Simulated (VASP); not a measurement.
# Ta (Pm-3m) in VASP: a series of runs

The runs below take Ta through single point, with r2SCAN.

All numbers are computed with VASP 6.6.1; they aren't measurements. Logs are shortened: lines on timing, memory, paths and dates and some standing lists are left out, and cuts for length are marked.

## (1) The cell of the first run

It takes space group Pm-3m (No. 221, cubic). The conventional cell has a = 2.736 Å, b = 2.736 Å, c = 2.736 Å, α = 90.00°, β = 90.00°, γ = 90.00°. Ta (site symmetry m-3m) has 6 Ta at 2.74 Å within 3.6 Å.

This isn't the form of Ta at room conditions, which is bcc.

## (2) Single point, r2SCAN

POSCAR reads:

```
Ta
1.0
    2.7359677086      0.0000000000      0.0000000000
    0.0000000000      2.7359677086      0.0000000000
    0.0000000000      0.0000000000      2.7359677086
Ta
1
Direct
    0.0000000000      0.0000000000      0.0000000000
```

INCAR.step1 reads:

```
PREC = Accurate ; ENCUT = 550
ISMEAR = 0 ; SIGMA = 0.1
LREAL = False ; LASPH = True
NELM = 120 ; NBANDS = 12
GGA = PE ; ALGO = Normal
EDIFF = 1E-5 ; LWAVE = True
LCHARG = False ; GGA_COMPAT = False
```

INCAR.step2 reads:

```
PREC = Accurate ; ENCUT = 550
EDIFF = 1E-6 ; ISMEAR = 0
SIGMA = 0.1 ; LREAL = False
LASPH = True ; NELM = 120
ALGO = Normal ; ISIF = 2
LWAVE = False ; LCHARG = False
METAGGA = R2SCAN ; LMIXTAU = True
NBANDS = 12 ; ISTART = 1
GGA_COMPAT = False
```

KPOINTS reads:

```
regular mesh
0
Gamma
  6 6 6
```

Potentials or basis: VASP PAW PBE potentials, release 64 (Ta_pv).

Run with:

```sh
$ cat potpaw_PBE.64/Ta_pv/POTCAR > POTCAR
$ cp INCAR.step1 INCAR
$ mpirun -np 1 vasp_std > vasp.out
$ cp INCAR.step2 INCAR
$ mpirun -np 1 vasp_std > vasp.out
```

OUTCAR:

```text
PREC = Accurate
   ENCUT = 550
   EDIFF = 1E-6
   ISMEAR = 0
   LREAL = False
   LASPH = True
   NELM = 120
   ISIF = 2
   METAGGA = R2SCAN
   ISTART = 1

 ion  position               nearest neighbor table
   1  0.000  0.000  0.000-

  LATTYP: Found a simple cubic cell.
 ALAT       =     2.7359677086

  Lattice vectors:

 A1 = (   2.7359677086,   0.0000000000,   0.0000000000)
 A2 = (   0.0000000000,   2.7359677086,   0.0000000000)
 A3 = (   0.0000000000,   0.0000000000,   2.7359677086)

Analysis of symmetry for initial positions (statically):
=====================================================================
 Subroutine PRICEL returns:
 Original cell was already a primitive cell.

 Routine SETGRP: Setting up the symmetry group for a
 simple cubic supercell.

 Subroutine GETGRP returns: Found 48 space group operations
 (whereof 48 operations were pure point group operations)
 out of a pool of 48 trial point group operations.

The static configuration has the point symmetry O_h .

Analysis of symmetry for dynamics (positions and initial velocities):
=====================================================================
 Subroutine PRICEL returns:
 Original cell was already a primitive cell.

 Routine SETGRP: Setting up the symmetry group for a
 simple cubic supercell.

 Subroutine GETGRP returns: Found 48 space group operations
 (whereof 48 operations were pure point group operations)
 out of a pool of 48 trial point group operations.

The dynamic configuration has the point symmetry O_h .

 Subroutine INISYM returns: Found 48 space group operations
 (whereof 48 operations are pure point group operations),
 and found     1 'primitive' translations

----------------------------------------------------------------------------------------

                                     Primitive cell

  volume of cell :      20.4801

  direct lattice vectors                    reciprocal lattice vectors
     2.735967709  0.000000000  0.000000000     0.365501390  0.000000000  0.000000000
     0.000000000  2.735967709  0.000000000     0.000000000  0.365501390  0.000000000
     0.000000000  0.000000000  2.735967709     0.000000000  0.000000000  0.365501390

  length of vectors
     2.735967709  2.735967709  2.735967709     0.365501390  0.365501390  0.365501390

  position of ions in fractional coordinates (direct lattice)
     0.000000000  0.000000000  0.000000000

  ion indices of the primitive-cell ions
   primitive index   ion index
                 1           1

----------------------------------------------------------------------------------------

 KPOINTS: regular mesh

Automatic generation of k-mesh.
 Grid dimensions read from file:
 generate k-points for:    6    6    6

 Generating k-lattice:

  Cartesian coordinates                     Fractional coordinates (reciprocal lattice)
     0.060916898  0.000000000  0.000000000     0.166666667  0.000000000  0.000000000
     0.000000000  0.060916898  0.000000000     0.000000000  0.166666667  0.000000000
     0.000000000  0.000000000  0.060916898     0.000000000  0.000000000  0.166666667

  Length of vectors
     0.060916898  0.060916898  0.060916898

  Shift w.r.t. Gamma in fractional coordinates (k-lattice)
     0.000000000  0.000000000  0.000000000

 Subroutine IBZKPT returns following result:
 ===========================================

 Found     20 irreducible k-points:

 Following reciprocal coordinates:
            Coordinates               Weight
  0.000000  0.000000  0.000000      1.000000
  0.166667  0.000000  0.000000      6.000000
  0.333333  0.000000  0.000000      6.000000
  0.500000  0.000000  0.000000      3.000000
  0.166667  0.166667  0.000000     12.000000
  0.333333  0.166667  0.000000     24.000000
[... 12 lines left out ...]
  0.500000  0.500000  0.333333      6.000000
  0.500000  0.500000  0.500000      1.000000
   k-points           NKPTS =     20   k-points in BZ     NKDIM =     20   number of bands    NBANDS=     12
   number of dos      NEDOS =    301   number of ions     NIONS =      1
   total plane-waves  NPLWV =  13824
   dimension x,y,z NGX =    24 NGY =   24 NGZ =   24
   dimension x,y,z NGXF=    48 NGYF=   48 NGZF=   48
   ions per type =               1
   NGX,Y,Z   is equivalent  to a cutoff of  14.58, 14.58, 14.58 a.u.
   NGXF,Y,Z  is equivalent  to a cutoff of  29.17, 29.17, 29.17 a.u.
 SYSTEM =  unknown system
   PREC   = accura    normal or accurate (medium, high low for compatibility)
   ISTART =      1    job   : 0-new  1-cont  2-samecut
   ICHARG =      0    charge: 1-file 2-atom 10-const
   ISPIN  =      1    spin polarized calculation?
   LNONCOLLINEAR =      F non collinear calculations
   LSORBIT =      F    spin-orbit coupling
   LASPH  =      T    aspherical Exc in radial PAW
   ENCUT  =  550.0 eV  40.42 Ry    6.36 a.u.   5.23  5.23  5.23*2*pi/ulx,y,z
   NELM   =    120;   NELMIN=  2; NELMDL=  0     # of ELM steps
   EDIFF  = 0.1E-05   stopping-criterion for ELM
   LREAL  =      F    real-space projection
   EDIFFG = 0.1E-04   stopping-criterion for IOM
   NSW    =      0    number of steps for IOM
   IBRION =     -1    ionic relax: 0-MD 1-quasi-New 2-CG
   NFREE  =      0    steps in history (QN), initial steepest desc. (CG)
   ISIF   =      2    stress and relaxation
   ISYM   =      2    0-nonsym 1-usesym 2-fastsym
   POTIM  = 0.5000    time-step for ionic-motion
   TEBEG  =    0.0;   TEEND  =   0.0 temperature during run
   PSTRESS=    0.0 pullay stress
   NELECT =      11.0000    total number of electrons
   NUPDOWN=      -1.0000    fix difference up-down
   EMIN   =  10.00;   EMAX   =-10.00  energy-range for DOS
   EFERMI =   0.00;   METHOD = LEGACY
   ISMEAR =     0;   SIGMA  =   0.10  broadening in eV -4-tet -1-fermi 0-gaus
   EFERMI_NEDOS =   21; number of points for ismear=-14 and -15
   IALGO  =     38    algorithm
   IMIX   =      4    mixing-type and parameters
     AMIX     =   0.40;   BMIX     =  1.00
     AMIX_MAG =   1.60;   BMIX_MAG =  1.00
  volume/ion in A,a.u.               =      20.48       138.21
  Fermi-wavevector in a.u.,A,eV,Ry     =   1.330745  2.514743 24.094306  1.770882
  Thomas-Fermi vector in A             =   2.459808
   LORBIT       =      0    0 simple, 1 ext, 2 COOP (PROOUT), +10 PAW based schemes
   METAGGA = R2SCAN    functional components
   LHFCALC =     F    Hartree Fock is set to
   AEXX    =    0.0000 exact exchange contribution
   IVDW    =     0    specifies the selected vdW correction
   LEPSILON=     F    determine dielectric tensor
   LRPA    =     F    only Hartree local field effects (RPA)
 non-spin polarized calculation
 Gauss-broadening in eV      SIGMA  =   0.10
  energy-cutoff  :      550.00
  volume of cell :       20.48
 maximum number of plane-waves:       624
 NGX is ok and might be reduce to    24
   NGX = 11   NGY = 11   NGZ = 11

 number of electron      10.9999999 magnetization

 Free energy of the ion-electron system (eV)
  ---------------------------------------------------
  ext. energy  EPLUGINS =         0.00000000
  ---------------------------------------------------
  free energy    TOTEN  =       -47.41795237 eV

  energy without entropy =      -47.40498077  energy(sigma->0) =      -47.41146657

 E-fermi :   4.1463     XC(G=0): -12.8769

 val. band max:        4.0945792176   @ k =   0.3333   0.1667   0.0000
 cond. band min:       4.1768192113   @ k =   0.5000   0.1667   0.1667
 fundamental gap:      0.0822399937
 Fermi energy:         4.1463442341

 k-point     1 :       0.0000    0.0000    0.0000
  band No.  band energies     occupation
      1     -30.0754      2.00000
      2     -30.0754      2.00000
      3     -30.0754      2.00000
      4      -3.2702      2.00000
      5       1.5767      2.00000
      6       1.5767      2.00000
      7      11.0439      0.00000
      8      11.0439      0.00000
      9      11.0439      0.00000
     10      16.5738      0.00000
     11      19.9224      0.00000
     12      19.9224      0.00000

 k-point     2 :       0.1667    0.0000    0.0000
  band No.  band energies     occupation
      1     -30.4167      2.00000
      2     -30.0471      2.00000
      3     -30.0471      2.00000
      4      -2.4465      2.00000
      5       1.8076      2.00000
      6       2.4387      2.00000
      7       9.7472      0.00000
      8       9.7472      0.00000
      9      11.1411      0.00000
     10      16.5717      0.00000
     11      16.7005      0.00000
     12      21.6479      0.00000

 k-point     3 :       0.3333    0.0000    0.0000
  band No.  band energies     occupation
      1     -31.0560      2.00000
      2     -29.9901      2.00000
      3     -29.9901      2.00000
      4      -0.6811      2.00000
      5       2.3153      2.00000
      6       4.0462      1.84315
      7       7.9081      0.00000
      8       7.9081      0.00000
      9      11.3417      0.00000
     10      14.2821      0.00000
     11      16.5741      0.00000
     12      20.5572      0.00000

 k-point     4 :       0.5000    0.0000    0.0000
  band No.  band energies     occupation
      1     -31.3569      2.00000
      2     -29.9614      2.00000
      3     -29.9614      2.00000
      4       0.4756      2.00000
      5       2.5974      2.00000
      6       4.2112      0.35910
      7       7.1777      0.00000
      8       7.1777      0.00000
      9      11.4452      0.00000
     10      14.9799      0.00000
     11      16.5744      0.00000
     12      19.2064      0.00000

 k-point     5 :       0.1667    0.1667    0.0000
  band No.  band energies     occupation
      1     -30.3999      2.00000
      2     -30.3681      2.00000
      3     -30.0192      2.00000
      4      -1.6320      2.00000
      5       2.3378      2.00000
      6       3.0042      2.00000
      7       8.2581      0.00000
      8       9.6697      0.00000
      9      10.1342      0.00000
     10      16.5735      0.00000
     11      18.1439      0.00000
     12      18.2994      0.00000
[... 168 lines left out ...]
      1     -30.8450      2.00000
      2     -30.8070      2.00000
      3     -30.8070      2.00000
      4       1.9194      2.00000
      5       3.7932      2.00000
      6       3.7932      2.00000
      7       8.3873      0.00000
      8       8.3873      0.00000
      9       9.8127      0.00000
     10      16.4563      0.00000
     11      16.5744      0.00000
     12      20.6982      0.00000

 k-point    18 :       0.5000    0.3333    0.3333
  band No.  band energies     occupation
      1     -31.1017      2.00000
      2     -30.7930      2.00000
      3     -30.7689      2.00000
      4       1.8612      2.00000
      5       3.0474      2.00000
      6       3.6446      2.00000
      7       8.5024      0.00000
      8       9.3906      0.00000
      9      14.2115      0.00000
     10      15.5707      0.00000
     11      15.7385      0.00000
     12      16.5746      0.00000

 k-point    19 :       0.5000    0.5000    0.3333
  band No.  band energies     occupation
      1     -31.0599      2.00000
      2     -31.0599      2.00000
      3     -30.7432      2.00000
      4       1.5754      2.00000
      5       2.9767      2.00000
      6       2.9767      2.00000
      7       9.0473      0.00000
      8      13.6001      0.00000
      9      13.8929      0.00000
     10      15.3494      0.00000
     11      15.3494      0.00000
     12      16.5733      0.00000

 k-point    20 :       0.5000    0.5000    0.5000
  band No.  band energies     occupation
      1     -31.0191      2.00000
      2     -31.0191      2.00000
      3     -31.0191      2.00000
      4       2.1350      2.00000
      5       2.1350      2.00000
      6       2.1350      2.00000
      7      12.3528      0.00000
      8      13.6714      0.00000
      9      13.6714      0.00000
     10      16.4501      0.00000
     11      16.4501      0.00000
     12      16.4501      0.00000

------------------------ aborting loop because EDIFF is reached ----------------------------------------

  FORCE on cell =-STRESS in cart. coord.  units (eV):
  Direction    XX          YY          ZZ          XY          YZ          ZX
  --------------------------------------------------------------------------------------
  -------------------------------------------------------------------------------------
  Total        0.0546844      0.0546844      0.0546844     -0.0000000     -0.0000000      0.0000000
  in kB        4.2780054      4.2780054      4.2780054     -0.0000000     -0.0000000      0.0000000
  external PRESSURE =       4.2780054 kB  Pullay stress =       0.0000000 kB

 VOLUME and BASIS-vectors are now :
 -----------------------------------------------------------------------------
  energy-cutoff  :      550.00
  volume of cell :       20.48
      direct lattice vectors                 reciprocal lattice vectors
     2.735967709  0.000000000  0.000000000     0.365501390  0.000000000  0.000000000
     0.000000000  2.735967709  0.000000000     0.000000000  0.365501390  0.000000000
     0.000000000  0.000000000  2.735967709     0.000000000  0.000000000  0.365501390

 POSITION                                       TOTAL-FORCE (eV/Angst)
 -----------------------------------------------------------------------------------
      0.00000      0.00000      0.00000         0.000000      0.000000      0.000000
 -----------------------------------------------------------------------------------
    total drift:                                0.000000     -0.000000      0.000000

  FREE ENERGIE OF THE ION-ELECTRON SYSTEM (eV)
  ---------------------------------------------------
  free  energy   TOTEN  =       -47.4179523742 eV

  energy  without entropy=      -47.4049807688  energy(sigma->0) =      -47.41146657
```

Wall time 23 s (1 thread of Intel Xeon 8481C, shared host); peak memory 0.14 GiB.

What came out:

```yaml
Free_energy: -47.4180 eV
Pressure: 0.4 GPa
Band_gap_on_the_k_mesh: zero (an odd number of electrons rules out a gap without spin polarisation)
```

Caveat: the k points lie up to 0.38 Å⁻¹ apart, too coarse for converged energies and pressures of a metal; the PAW data sets were made with another functional, which shifts forces and pressure a little; spin-orbit coupling is left out, which moves the levels of the heavy elements.

## (3) Single point, r2SCAN

This run uses another cell than the first one, of 20.31 Å³/atom.

POSCAR reads:

```
Ta
1.0
    2.7282059688      0.0000000000      0.0000000000
    0.0000000000      2.7282059688      0.0000000000
    0.0000000000      0.0000000000      2.7282059688
Ta
1
Direct
    0.0000000000      0.0000000000      0.0000000000
```

INCAR.step1 reads:

```
SYSTEM = Ta
  PREC = Accurate
  ENCUT = 550
  ISMEAR = 0
  SIGMA = 0.1
  LREAL = .False.
  LASPH = .True.
  NELM = 120
  NBANDS = 12
  GGA = PE
  ALGO = Normal
  EDIFF = 1E-5
  LWAVE = .True.
  LCHARG = .False.
  GGA_COMPAT = .False.
```

INCAR.step2 reads:

```
SYSTEM = Ta
  PREC = Accurate
  ENCUT = 550
  EDIFF = 1E-6
  ISMEAR = 0
  SIGMA = 0.1
  LREAL = .False.
  LASPH = .True.
  NELM = 120
  ALGO = Normal
  ISIF = 2
  LWAVE = .False.
  LCHARG = .False.
  METAGGA = R2SCAN
  LMIXTAU = .True.
  NBANDS = 12
  ISTART = 1
  GGA_COMPAT = .False.
```

KPOINTS reads:

```
regular mesh
0
Gamma
  16 16 16
  0 0 0
```

Potentials or basis: VASP PAW PBE potentials, release 64 (Ta_pv).

Run with:

```sh
$ cat potpaw_PBE.64/Ta_pv/POTCAR > POTCAR
$ cp INCAR.step1 INCAR
$ mpirun -np 1 vasp_std > vasp.out
$ cp INCAR.step2 INCAR
$ mpirun -np 1 vasp_std > vasp.out
```

Wall time 93 s (1 thread of Intel Xeon 8481C, shared host); peak memory 0.18 GiB.

Results (log left out):

- Free energy: -47.4063 eV
- Pressure: 0.5 GPa
- Band gap on the k mesh: zero (an odd number of electrons rules out a gap without spin polarisation)

Levels at points of the mesh, in eV from the Fermi level:
```
           k point  band 2  band 3  band 4  band 5  band 6  band 7  band 8  band 9  band 10  band 11
(0.00, 0.00, 0.00)  -34.43  -34.43   -7.63   -2.80   -2.80    6.73    6.73    6.73    12.18    15.68
(0.50, 0.00, 0.00)  -34.32  -34.32   -3.87   -1.77   -0.10    2.83    2.83    7.14    10.73    12.18
(0.50, 0.50, 0.00)  -35.56  -34.21   -4.08   -1.43    3.64    3.64    5.46    5.46     9.12    12.18
(0.50, 0.50, 0.50)  -35.40  -35.40   -2.25   -2.25   -2.25    8.03    9.40    9.40    12.25    12.25
```

Caveat: the PAW data sets were made with another functional, which shifts forces and pressure a little; spin-orbit coupling is left out, which moves the levels of the heavy elements.

The gap in the log of VASP goes by the Fermi energy; the results here count the filled bands.